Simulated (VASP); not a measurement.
# Fe2O (antifluorite type) (Fm-3m) in VASP: a series of runs

The runs below take Fe2O (antifluorite type) through single point, with PBE.

Program: VASP 6.6.1. These are calculated values, not measurements. Logs are shortened: lines on timing, memory, paths and dates and some standing lists are left out, and cuts for length are marked.

**1. The cell of the first run**

It takes space group Fm-3m (No. 225, cubic). The conventional cell has a = 4.995 Å, b = 4.995 Å, c = 4.995 Å, α = 90.00°, β = 90.00°, γ = 90.00°. Within 2.9 Å of Fe (site symmetry -43m) lie 4 O at 2.16 Å and 6 Fe at 2.50 Å. O (site symmetry m-3m) has 8 Fe at 2.16 Å within 2.9 Å.

**2. Single point, PBE**

File INCAR:

```
ALGO = Normal
EDIFF = 1E-6
ENCUT = 520
GGA = PE
ISIF = 2
ISMEAR = -1
LASPH = True
LCHARG = False
LREAL = False
LWAVE = False
NBANDS = 18
NELM = 80
PREC = Accurate
SIGMA = 0.06122561905347299
```

File KPOINTS:

```
k-points
0
Gamma
  38 38 38
```

File POSCAR:

```
Fe2O
1.0
    0.0000000000      2.4975324813      2.4975324813
    2.4975324813      0.0000000000      2.4975324813
    2.4975324813      2.4975324813      0.0000000000
Fe O
2 1
Direct
    0.2500000000      0.2500000000      0.2500000000
    0.7500000000      0.7500000000      0.7500000000
    0.0000000000      0.0000000000      0.0000000000
```

Potentials or basis: VASP PAW PBE potentials, release 64 (Fe, O).

Launch:

```sh
cat potpaw_PBE.64/Fe/POTCAR potpaw_PBE.64/O/POTCAR > POTCAR
mpirun -np 1 vasp_std > vasp.out
```

OUTCAR:

```text
EDIFF = 1E-6
   ENCUT = 520
   GGA = PE
   ISIF = 2
   ISMEAR = -1
   LASPH = True
   LREAL = False
   NELM = 80
   PREC = Accurate

 ion  position               nearest neighbor table
   1  0.250  0.250  0.250-   3 2.16   3 2.16   3 2.16   3 2.16   2 2.50   2 2.50   2 2.50   2 2.50
                             2 2.50   2 2.50
   2  0.750  0.750  0.750-   3 2.16   3 2.16   3 2.16   3 2.16   1 2.50   1 2.50   1 2.50   1 2.50
                             1 2.50   1 2.50
   3  0.000  0.000  0.000-   2 2.16   2 2.16   2 2.16   1 2.16   1 2.16   1 2.16   2 2.16   1 2.16

  LATTYP: Found a face centered cubic cell.
 ALAT       =     4.9950649626

  Lattice vectors:

 A1 = (   0.0000000000,   2.4975324813,   2.4975324813)
 A2 = (   2.4975324813,   0.0000000000,   2.4975324813)
 A3 = (   2.4975324813,   2.4975324813,   0.0000000000)

Analysis of symmetry for initial positions (statically):
=====================================================================
 Subroutine PRICEL returns:
 Original cell was already a primitive cell.

 Routine SETGRP: Setting up the symmetry group for a
 face centered cubic supercell.

 Subroutine GETGRP returns: Found 48 space group operations
 (whereof 48 operations were pure point group operations)
 out of a pool of 48 trial point group operations.

The static configuration has the point symmetry O_h .

Analysis of symmetry for dynamics (positions and initial velocities):
=====================================================================
 Subroutine PRICEL returns:
 Original cell was already a primitive cell.

 Routine SETGRP: Setting up the symmetry group for a
 face centered cubic supercell.

 Subroutine GETGRP returns: Found 48 space group operations
 (whereof 48 operations were pure point group operations)
 out of a pool of 48 trial point group operations.

The dynamic configuration has the point symmetry O_h .

 Subroutine INISYM returns: Found 48 space group operations
 (whereof 48 operations are pure point group operations),
 and found     1 'primitive' translations

----------------------------------------------------------------------------------------

                                     Primitive cell

  volume of cell :      31.1576

  direct lattice vectors                    reciprocal lattice vectors
     0.000000000  2.497532481  2.497532481    -0.200197597  0.200197597  0.200197597
     2.497532481  0.000000000  2.497532481     0.200197597 -0.200197597  0.200197597
     2.497532481  2.497532481  0.000000000     0.200197597  0.200197597 -0.200197597

  length of vectors
     3.532044308  3.532044308  3.532044308     0.346752409  0.346752409  0.346752409

  position of ions in fractional coordinates (direct lattice)
     0.250000000  0.250000000  0.250000000
     0.750000000  0.750000000  0.750000000
     0.000000000  0.000000000  0.000000000

  ion indices of the primitive-cell ions
   primitive index   ion index
                 1           1
                 2           2
                 3           3

----------------------------------------------------------------------------------------

 KPOINTS: k-points

Automatic generation of k-mesh.
 Grid dimensions read from file:
 generate k-points for:   38   38   38

 Generating k-lattice:

  Cartesian coordinates                     Fractional coordinates (reciprocal lattice)
    -0.005268358  0.005268358  0.005268358     0.026315789  0.000000000  0.000000000
     0.005268358 -0.005268358  0.005268358     0.000000000  0.026315789  0.000000000
     0.005268358  0.005268358 -0.005268358     0.000000000  0.000000000  0.026315789

  Length of vectors
     0.009125063  0.009125063  0.009125063

  Shift w.r.t. Gamma in fractional coordinates (k-lattice)
     0.000000000  0.000000000  0.000000000

 Subroutine IBZKPT returns following result:
 ===========================================

 Found   1440 irreducible k-points:

 Following reciprocal coordinates:
            Coordinates               Weight
  0.000000  0.000000  0.000000      1.000000
  0.026316  0.000000  0.000000      8.000000
  0.052632  0.000000  0.000000      8.000000
  0.078947  0.000000  0.000000      8.000000
  0.105263  0.000000  0.000000      8.000000
  0.131579  0.000000  0.000000      8.000000
[... 16 lines left out ...]
  0.078947  0.026316  0.000000     24.000000
  0.105263  0.026316  0.000000     24.000000
 [... further k-points ...]
   k-points           NKPTS =   1440   k-points in BZ     NKDIM =   1440   number of bands    NBANDS=     18
   number of dos      NEDOS =    301   number of ions     NIONS =      3
   total plane-waves  NPLWV =  21952
   dimension x,y,z NGX =    28 NGY =   28 NGZ =   28
   dimension x,y,z NGXF=    56 NGYF=   56 NGZF=   56
   ions per type =               2   1
   NGX,Y,Z   is equivalent  to a cutoff of  13.18, 13.18, 13.18 a.u.
   NGXF,Y,Z  is equivalent  to a cutoff of  26.36, 26.36, 26.36 a.u.
 SYSTEM =  unknown system
   PREC   = accura    normal or accurate (medium, high low for compatibility)
   ISTART =      0    job   : 0-new  1-cont  2-samecut
   ICHARG =      2    charge: 1-file 2-atom 10-const
   ISPIN  =      1    spin polarized calculation?
   LNONCOLLINEAR =      F non collinear calculations
   LSORBIT =      F    spin-orbit coupling
   LASPH  =      T    aspherical Exc in radial PAW
   ENCUT  =  520.0 eV  38.22 Ry    6.18 a.u.   6.57  6.57  6.57*2*pi/ulx,y,z
   NELM   =     80;   NELMIN=  2; NELMDL= -5     # of ELM steps
   EDIFF  = 0.1E-05   stopping-criterion for ELM
   LREAL  =      F    real-space projection
   EDIFFG = 0.1E-04   stopping-criterion for IOM
   NSW    =      0    number of steps for IOM
   IBRION =     -1    ionic relax: 0-MD 1-quasi-New 2-CG
   NFREE  =      0    steps in history (QN), initial steepest desc. (CG)
   ISIF   =      2    stress and relaxation
   ISYM   =      2    0-nonsym 1-usesym 2-fastsym
   POTIM  = 0.5000    time-step for ionic-motion
   TEBEG  =    0.0;   TEEND  =   0.0 temperature during run
   PSTRESS=    0.0 pullay stress
   NELECT =      22.0000    total number of electrons
   NUPDOWN=      -1.0000    fix difference up-down
   EMIN   =  10.00;   EMAX   =-10.00  energy-range for DOS
   EFERMI =   0.00;   METHOD = LEGACY
   ISMEAR =    -1;   SIGMA  =   0.06  broadening in eV -4-tet -1-fermi 0-gaus
   EFERMI_NEDOS =   21; number of points for ismear=-14 and -15
   IALGO  =     38    algorithm
   IMIX   =      4    mixing-type and parameters
     AMIX     =   0.40;   BMIX     =  1.00
     AMIX_MAG =   1.60;   BMIX_MAG =  1.00
  volume/ion in A,a.u.               =      10.39        70.09
  Fermi-wavevector in a.u.,A,eV,Ry     =   1.457789  2.754821 28.914393  2.125148
  Thomas-Fermi vector in A             =   2.574549
   LORBIT       =      0    0 simple, 1 ext, 2 COOP (PROOUT), +10 PAW based schemes
   GGA     = PE    functional components
   LHFCALC =     F    Hartree Fock is set to
   AEXX    =    0.0000 exact exchange contribution
   IVDW    =     0    specifies the selected vdW correction
   LEPSILON=     F    determine dielectric tensor
   LRPA    =     F    only Hartree local field effects (RPA)
 non-spin polarized calculation
  energy-cutoff  :      520.00
  volume of cell :       31.16
 maximum number of plane-waves:       872
   NGX = 13   NGY = 13   NGZ = 13

 number of electron      21.9999992 magnetization

 Free energy of the ion-electron system (eV)
  ---------------------------------------------------
  ext. energy  EPLUGINS =         0.00000000
  ---------------------------------------------------
  free energy    TOTEN  =       -19.75883384 eV

  energy without entropy =      -19.68121003  energy(sigma->0) =      -19.72002193

 E-fermi :   6.0474     XC(G=0): -12.6005

 val. band max:        6.0468320240   @ k =   0.4737   0.3158   0.0000
 cond. band min:       6.0481240070   @ k =  -0.3158   0.4211   0.2105
 fundamental gap:      0.0012919830
 Fermi energy:         6.0474461158

 k-point     1 :       0.0000    0.0000    0.0000
  band No.  band energies     occupation
      1     -14.9294      2.00000
      2      -1.0813      2.00000
      3      -1.0813      2.00000
      4      -1.0813      2.00000
      5       2.7708      2.00000
      6       3.0090      2.00000
[... 10 lines left out ...]
     17      14.9218      0.00000
     18      14.9218      0.00000

 k-point     2 :       0.0263    0.0000    0.0000
  band No.  band energies     occupation
      1     -14.9271      2.00000
      2      -1.0953      2.00000
      3      -1.0789      2.00000
      4      -1.0789      2.00000
      5       2.8019      2.00000
      6       3.0138      2.00000
[... 10 lines left out ...]
     17      14.9385      0.00000
     18      14.9385      0.00000

 k-point     3 :       0.0526    0.0000    0.0000
  band No.  band energies     occupation
      1     -14.9202      2.00000
      2      -1.1355      2.00000
      3      -1.0716      2.00000
      4      -1.0716      2.00000
      5       2.8933      2.00000
      6       3.0279      2.00000
[... 10 lines left out ...]
     17      14.9879      0.00000
     18      14.9879      0.00000

 k-point     4 :       0.0789    0.0000    0.0000
  band No.  band energies     occupation
      1     -14.9091      2.00000
      2      -1.1972      2.00000
      3      -1.0598      2.00000
      4      -1.0598      2.00000
      5       3.0395      2.00000
      6       3.0516      2.00000
[... 375 lines left out ...]
      4      -1.0704      2.00000
      5       2.8834      2.00000
      6       3.0206      2.00000
[... 10 lines left out ...]
     17      14.9115      0.00000
     18      14.9948      0.00000

 k-point    23 :       0.0789    0.0263    0.0000
  band No.  band energies     occupation
      1     -14.9112      2.00000
      2      -1.1884      2.00000
      3      -1.0621      2.00000
      4      -1.0591      2.00000
      5       3.0108      2.00000
      6       3.0382      2.00000
[... 10 lines left out ...]
     17      14.9471      0.00000
     18      15.0992      0.00000

 k-point    24 :       0.1053    0.0263    0.0000
  band No.  band energies     occupation
      1     -14.8973      2.00000
      2      -1.2596      2.00000
      3      -1.0485      2.00000
      4      -1.0433      2.00000
      5       3.0653      2.00000
      6       3.0871      2.00000
[... 10 lines left out ...]
     17      15.0121      0.00000
     18      15.2289      0.00000

 [... further k-points ...]

------------------------ aborting loop because EDIFF is reached ----------------------------------------

  FORCE on cell =-STRESS in cart. coord.  units (eV):
  Direction    XX          YY          ZZ          XY          YZ          ZX
  --------------------------------------------------------------------------------------
  -------------------------------------------------------------------------------------
  Total       -1.9664854     -1.9664854     -1.9664854      0.0000000      0.0000000      0.0000000
  in kB     -101.1201898   -101.1201898   -101.1201898      0.0000000      0.0000000      0.0000000
  external PRESSURE =    -101.1201898 kB  Pullay stress =       0.0000000 kB

 VOLUME and BASIS-vectors are now :
 -----------------------------------------------------------------------------
  energy-cutoff  :      520.00
  volume of cell :       31.16
      direct lattice vectors                 reciprocal lattice vectors
     0.000000000  2.497532481  2.497532481    -0.200197597  0.200197597  0.200197597
     2.497532481  0.000000000  2.497532481     0.200197597 -0.200197597  0.200197597
     2.497532481  2.497532481  0.000000000     0.200197597  0.200197597 -0.200197597

 POSITION                                       TOTAL-FORCE (eV/Angst)
 -----------------------------------------------------------------------------------
      1.24877      1.24877      1.24877         0.000000      0.000000     -0.000000
      3.74630      3.74630      3.74630        -0.000000     -0.000000      0.000000
      0.00000      0.00000      0.00000         0.000000      0.000000      0.000000
 -----------------------------------------------------------------------------------
    total drift:                                0.000000      0.000000      0.000000

  FREE ENERGIE OF THE ION-ELECTRON SYSTEM (eV)
  ---------------------------------------------------
  free  energy   TOTEN  =       -19.7588338414 eV

  energy  without entropy=      -19.6812100256  energy(sigma->0) =      -19.72002193
```

It took 9.4 min on 1 thread of Intel Xeon 6975P-C (Granite Rapids), shared host; peak memory 0.8 GiB.

What came out:

* Free energy: -19.7588 eV
* Pressure: -10.1 GPa
* Band gap on the k mesh: zero (bands 11 and 12 overlap by 0.99 eV)

Levels at points of the mesh, in eV from the Fermi level:
```tsv
k point	band 9	band 10	band 11	band 12	band 13	band 14
(0.00, 0.00, 0.00)	0.37	0.37	0.38	0.38	0.38	1.24
(0.50, 0.00, 0.00)	-0.98	-0.80	-0.80	-0.25	0.99	0.99
(0.50, 0.50, 0.00)	-0.54	-0.29	-0.29	0.12	0.50	1.18
```

Caveat: the cell stands under tension; the run has no spin polarisation. Spin polarisation is off, so any magnetic state and its effect on volume and gap are missing.

**3. Single point, PBE**

This run uses another cell than the first one, of 9.80 Å³/atom.

File INCAR:

```
PREC = Accurate ; ENCUT = 520
EDIFF = 1E-7 ; ISMEAR = -1
SIGMA = 0.06122561905347299 ; LREAL = False
LASPH = True ; NELM = 100
ALGO = Normal ; ISIF = 2
LWAVE = False ; LCHARG = True
GGA = PE ; LELF = True
LVHAR = True ; NBANDS = 18
```

File KPOINTS:

```
Automatic mesh
0
Gamma
  38 38 38
```

File POSCAR:

```
Fe2O
1.0
    0.0000000000      2.4494910484      2.4494910484
    2.4494910484      0.0000000000      2.4494910484
    2.4494910484      2.4494910484      0.0000000000
Fe O
2 1
Direct
    0.2500000000      0.2500000000      0.2500000000
    0.7500000000      0.7500000000      0.7500000000
    0.0000000000      0.0000000000      0.0000000000
```

Potentials or basis: VASP PAW PBE potentials, release 64 (Fe, O).

Launch:

```sh
cat potpaw_PBE.64/Fe/POTCAR potpaw_PBE.64/O/POTCAR > POTCAR
mpirun -np 1 vasp_std > vasp.out
```

It took 21 min on 1 thread of Intel Xeon 8259CL, shared host; peak memory 0.77 GiB.

Results (log left out):

* Free energy: -19.8138 eV
* Pressure: 0.5 GPa
* Band gap on the k mesh: zero (bands 11 and 12 overlap by 1.07 eV)

Levels at points of the mesh, in eV from the Fermi level:
```csv
k point,band 9,band 10,band 11,band 12,band 13,band 14
"(0.00, 0.00, 0.00)",0.41,0.41,0.41,0.41,0.41,1.35
"(0.50, 0.00, 0.00)",-1.07,-0.89,-0.89,-0.27,1.08,1.08
"(0.50, 0.50, 0.00)",-0.61,-0.33,-0.33,0.13,0.54,1.29
```

Caveat: the run has no spin polarisation. Spin polarisation is off, so any magnetic state and its effect on volume and gap are missing.
